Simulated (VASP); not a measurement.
# CdHgSe2 (P-4m2) in VASP: further runs, part 2 of 2

VASP 6.6.1.

### 3 Single point, LDA

This run uses another cell than the first one, of 27.54 Å³/atom.

File INCAR:

```
PREC = Accurate
ENCUT = 500
EDIFF = 1E-6
ISMEAR = 0
SIGMA = 0.02
LREAL = False
LASPH = True
NELM = 120
ALGO = Normal
ISIF = 2
LWAVE = False
LCHARG = False
GGA = CA
NBANDS = 26
GGA_COMPAT = False
```

File KPOINTS:

```
regular mesh
0
Gamma
  4 4 3
```

File POSCAR:

```
CdHgSe2
1.0
    4.3072073959      0.0000000000      0.0000000000
    0.0000000000      4.3072073959      0.0000000000
    0.0000000000      0.0000000000      5.9383327309
Cd Hg Se
1 1 2
Direct
    0.5000000000      0.5000000000      0.5000000000
    0.0000000000      0.0000000000      0.0000000000
    0.0000000000      0.5000000000      0.2532420977
    0.5000000000      0.0000000000      0.7467579023
```

Potentials or basis: VASP PAW LDA potentials, release 64 (Cd, Hg, Se).

The run is started by

```
$ cat potpaw_LDA.64/Cd/POTCAR potpaw_LDA.64/Hg/POTCAR potpaw_LDA.64/Se/POTCAR > POTCAR
$ mpirun -np 1 vasp_std > vasp.out
```

OUTCAR:

```text
PREC = Accurate
   ENCUT = 500
   EDIFF = 1E-6
   ISMEAR = 0
   LREAL = False
   LASPH = True
   NELM = 120
   ISIF = 2
   GGA = CA

 ion  position               nearest neighbor table
   1  0.500  0.500  0.500-   3 2.60   4 2.60   4 2.60   3 2.60
   2  0.000  0.000  0.000-   3 2.63   4 2.63   3 2.63   4 2.63
   3  0.000  0.500  0.253-   1 2.60   1 2.60   2 2.63   2 2.63
   4  0.500  0.000  0.747-   1 2.60   1 2.60   2 2.63   2 2.63

  LATTYP: Found a simple tetragonal cell.
 ALAT       =     4.3072073959
 C/A-ratio  =     1.3786967251

  Lattice vectors:

 A1 = (   4.3072073959,   0.0000000000,   0.0000000000)
 A2 = (   0.0000000000,   4.3072073959,   0.0000000000)
 A3 = (   0.0000000000,   0.0000000000,   5.9383327309)

Analysis of symmetry for initial positions (statically):
=====================================================================
 Subroutine PRICEL returns:
 Original cell was already a primitive cell.

 Routine SETGRP: Setting up the symmetry group for a
 simple tetragonal supercell.

 Subroutine GETGRP returns: Found  8 space group operations
 (whereof  8 operations were pure point group operations)
 out of a pool of 16 trial point group operations.

The static configuration has the point symmetry D_2d.

Analysis of symmetry for dynamics (positions and initial velocities):
=====================================================================
 Subroutine PRICEL returns:
 Original cell was already a primitive cell.

 Routine SETGRP: Setting up the symmetry group for a
 simple tetragonal supercell.

 Subroutine GETGRP returns: Found  8 space group operations
 (whereof  8 operations were pure point group operations)
 out of a pool of 16 trial point group operations.

The dynamic configuration has the point symmetry D_2d.

 Subroutine INISYM returns: Found  8 space group operations
 (whereof  8 operations are pure point group operations),
 and found     1 'primitive' translations

----------------------------------------------------------------------------------------

                                     Primitive cell

  volume of cell :     110.1682

  direct lattice vectors                    reciprocal lattice vectors
     4.307207396  0.000000000  0.000000000     0.232168992  0.000000000  0.000000000
     0.000000000  4.307207396  0.000000000     0.000000000  0.232168992  0.000000000
     0.000000000  0.000000000  5.938332731     0.000000000  0.000000000  0.168397435

  length of vectors
     4.307207396  4.307207396  5.938332731     0.232168992  0.232168992  0.168397435

  position of ions in fractional coordinates (direct lattice)
     0.500000000  0.500000000  0.500000000
     0.000000000  0.000000000  0.000000000
     0.000000000  0.500000000  0.253242098
     0.500000000  0.000000000  0.746757902

  ion indices of the primitive-cell ions
   primitive index   ion index
                 1           1
                 2           2
[... 22 lines left out ...]
     0.000000000  0.000000000  0.000000000

 Subroutine IBZKPT returns following result:
 ===========================================

 Found     12 irreducible k-points:

 Following reciprocal coordinates:
            Coordinates               Weight
  0.000000  0.000000  0.000000      1.000000
  0.250000  0.000000  0.000000      4.000000
  0.500000  0.000000  0.000000      2.000000
  0.250000  0.250000  0.000000      4.000000
  0.500000  0.250000  0.000000      4.000000
  0.500000  0.500000  0.000000      1.000000
  0.000000  0.000000  0.333333      2.000000
  0.250000  0.000000  0.333333      8.000000
  0.500000  0.000000  0.333333      4.000000
  0.250000  0.250000  0.333333      8.000000
  0.500000  0.250000  0.333333      8.000000
  0.500000  0.500000  0.333333      2.000000
   k-points           NKPTS =     12   k-points in BZ     NKDIM =     12   number of bands    NBANDS=     26
   number of dos      NEDOS =    301   number of ions     NIONS =      4
   total plane-waves  NPLWV =  49152
   dimension x,y,z NGX =    32 NGY =   32 NGZ =   48
   dimension x,y,z NGXF=    64 NGYF=   64 NGZF=   96
   ions per type =               1   1   2
   NGX,Y,Z   is equivalent  to a cutoff of  12.35, 12.35, 13.44 a.u.
   NGXF,Y,Z  is equivalent  to a cutoff of  24.70, 24.70, 26.88 a.u.
 SYSTEM =  unknown system
   PREC   = accura    normal or accurate (medium, high low for compatibility)
   ISTART =      0    job   : 0-new  1-cont  2-samecut
   ICHARG =      2    charge: 1-file 2-atom 10-const
   ISPIN  =      1    spin polarized calculation?
   LNONCOLLINEAR =      F non collinear calculations
   LSORBIT =      F    spin-orbit coupling
   LASPH  =      T    aspherical Exc in radial PAW
   ENCUT  =  500.0 eV  36.75 Ry    6.06 a.u.   7.85  7.85 10.83*2*pi/ulx,y,z
   NELM   =    120;   NELMIN=  2; NELMDL= -5     # of ELM steps
   EDIFF  = 0.1E-05   stopping-criterion for ELM
   LREAL  =      F    real-space projection
   EDIFFG = 0.1E-04   stopping-criterion for IOM
   NSW    =      0    number of steps for IOM
   IBRION =     -1    ionic relax: 0-MD 1-quasi-New 2-CG
   NFREE  =      0    steps in history (QN), initial steepest desc. (CG)
   ISIF   =      2    stress and relaxation
   ISYM   =      2    0-nonsym 1-usesym 2-fastsym
   POTIM  = 0.5000    time-step for ionic-motion
   TEBEG  =    0.0;   TEEND  =   0.0 temperature during run
   PSTRESS=    0.0 pullay stress
   NELECT =      36.0000    total number of electrons
   NUPDOWN=      -1.0000    fix difference up-down
   EMIN   =  10.00;   EMAX   =-10.00  energy-range for DOS
   EFERMI =   0.00;   METHOD = LEGACY
   ISMEAR =     0;   SIGMA  =   0.02  broadening in eV -4-tet -1-fermi 0-gaus
   EFERMI_NEDOS =   21; number of points for ismear=-14 and -15
   IALGO  =     38    algorithm
   IMIX   =      4    mixing-type and parameters
     AMIX     =   0.40;   BMIX     =  1.00
     AMIX_MAG =   1.60;   BMIX_MAG =  1.00
  volume/ion in A,a.u.               =      27.54       185.86
  Fermi-wavevector in a.u.,A,eV,Ry     =   1.127605  2.130864 17.299711  1.271493
  Thomas-Fermi vector in A             =   2.264292
   LORBIT       =      0    0 simple, 1 ext, 2 COOP (PROOUT), +10 PAW based schemes
   GGA     = CA    functional components
   LHFCALC =     F    Hartree Fock is set to
   AEXX    =    0.0000 exact exchange contribution
   IVDW    =     0    specifies the selected vdW correction
   LEPSILON=     F    determine dielectric tensor
   LRPA    =     F    only Hartree local field effects (RPA)
 non-spin polarized calculation
 Gauss-broadening in eV      SIGMA  =   0.02
  energy-cutoff  :      500.00
  volume of cell :      110.17
 maximum number of plane-waves:      2816
 NGX is ok and might be reduce to    32

 number of electron      35.9999997 magnetization

 Free energy of the ion-electron system (eV)
  ---------------------------------------------------
  ext. energy  EPLUGINS =         0.00000000
  ---------------------------------------------------
  free energy    TOTEN  =       -12.19249492 eV

  energy without entropy =      -12.19215660  energy(sigma->0) =      -12.19232576

 E-fermi :   1.4113     XC(G=0):  -9.4596

 val. band max:        1.3920644528   @ k =   0.0000   0.0000   0.0000
 cond. band min:       1.4245344956   @ k =   0.0000   0.0000   0.0000
 fundamental gap:      0.0324700428
 Fermi energy:         1.4112777473

 k-point     1 :       0.0000    0.0000    0.0000
  band No.  band energies     occupation
      1     -11.8025      2.00000
      2     -11.1909      2.00000
      3      -6.7844      2.00000
      4      -6.7844      2.00000
      5      -6.6274      2.00000
      6      -6.6192      2.00000
[... 337 lines left out ...]
     25       9.0913      0.00000
     26       9.2531      0.00000

------------------------ aborting loop because EDIFF is reached ----------------------------------------

  FORCE on cell =-STRESS in cart. coord.  units (eV):
  Direction    XX          YY          ZZ          XY          YZ          ZX
  --------------------------------------------------------------------------------------
  -------------------------------------------------------------------------------------
  Total        0.3495472      0.3495472      0.3271166      0.0000000      0.0000000     -0.0000000
  in kB        5.0834711      5.0834711      4.7572623      0.0000000      0.0000000     -0.0000000
  external PRESSURE =       4.9747348 kB  Pullay stress =       0.0000000 kB

 VOLUME and BASIS-vectors are now :
 -----------------------------------------------------------------------------
  energy-cutoff  :      500.00
  volume of cell :      110.17
      direct lattice vectors                 reciprocal lattice vectors
     4.307207396  0.000000000  0.000000000     0.232168992  0.000000000  0.000000000
     0.000000000  4.307207396  0.000000000     0.000000000  0.232168992  0.000000000
     0.000000000  0.000000000  5.938332731     0.000000000  0.000000000  0.168397435

 POSITION                                       TOTAL-FORCE (eV/Angst)
 -----------------------------------------------------------------------------------
      2.15360      2.15360      2.96917        -0.000000     -0.000000      0.000000
      0.00000      0.00000      0.00000        -0.000000      0.000000      0.000000
      0.00000      2.15360      1.50384        -0.000000      0.000000      0.009104
      2.15360      0.00000      4.43450         0.000000      0.000000     -0.009104
 -----------------------------------------------------------------------------------
    total drift:                                0.000000      0.000000     -0.000000

  FREE ENERGIE OF THE ION-ELECTRON SYSTEM (eV)
  ---------------------------------------------------
  free  energy   TOTEN  =       -12.1924949243 eV

  energy  without entropy=      -12.1921565983  energy(sigma->0) =      -12.19232576
```

Wall time 23 s (1 thread of Intel Xeon 8481C, shared host); peak memory 0.19 GiB.

What came out:

- Free energy: -12.1925 eV
- Pressure: 0.5 GPa
- Largest force: 0.009 eV/Å
- Band gap on the k mesh: 0.03 eV

Forces in eV/Å, atoms in the order of the input:
```
Cd   0.000  0.000  0.000
Hg   0.000  0.000  0.000
Se   0.000  0.000  0.009
Se   0.000  0.000 -0.009
```

Levels at points of the mesh, in eV from the valence-band top:
```csv
k point,band 16,band 17,band 18,band 19,band 20,band 21
"(0.00, 0.00, 0.00)",-0.33,0.00,0.00,0.03,2.80,3.06
"(0.50, 0.00, 0.00)",-2.23,-1.09,-0.85,2.71,3.37,5.47
"(0.50, 0.50, 0.00)",-2.17,-2.17,-2.03,2.72,2.87,2.87
```

Caveat: spin-orbit coupling is left out, which moves the levels of the heavy elements.

The gap in the log of VASP goes by the Fermi energy; the results here count the filled bands.